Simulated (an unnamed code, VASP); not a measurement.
BeH2: VASP beside the unnamed code

```
CELL_PARAMETERS angstrom
2.84303 0.00000 0.00000
0.00000 2.84303 0.00000
0.00000 0.00000 2.52310
ATOMIC_POSITIONS crystal
Be 0.50000 0.50000 0.09421
H 0.00000 0.50000 0.92119
H 0.50000 0.00000 0.92119
```

Alike in both runs: functional PBE; k mesh 5 × 5 × 4; occupations gaussian, width 0.15 eV; no spin polarisation.

The unnamed code relaxed the structure, and its values are those at the end. VASP's run is a single point on that final structure, the one shown.

|  | VASP | unnamed code |
| --- | --- | --- |
| version | VASP 6.6.1 | unnamed code |
| potentials or method | VASP PAW PBE potentials, release 64 (Be, H), cutoff 600 eV | scalar-relativistic, plane waves, PAW |
| valence electrons in the cell | 4 | 4 |

```tsv
	VASP	unnamed code	unnamed code less VASP
gap on the k mesh at the Fermi level (eV)	none	none	-
pressure (GPa)	0.1	0.0	-0.08
```

A gap of «none» marks a metal or a gap that the smearing closes.

The k mesh is coarse, so the values compare programs but aren't converged.

How long it took:

|  | VASP | unnamed code |
| --- | --- | --- |
| wall time | not given | 3.5 s |
| run on | 1 core | 1 thread |
| processor | Intel Xeon 8259CL | Intel Xeon 6975P-C (Granite Rapids) |
| launch command | `mpirun -np 1 vasp_std > vasp.out` | `dft run input.yaml --threads 1 --pin off --max-ram 2560MiB --backend cpu --events-out ev --progress --plain --runs-dir out` |

Each time is that of a single run on a shared host, so it is rough. The unnamed code's time covers its whole relaxation, of 8 steps. The unnamed code was a development build.
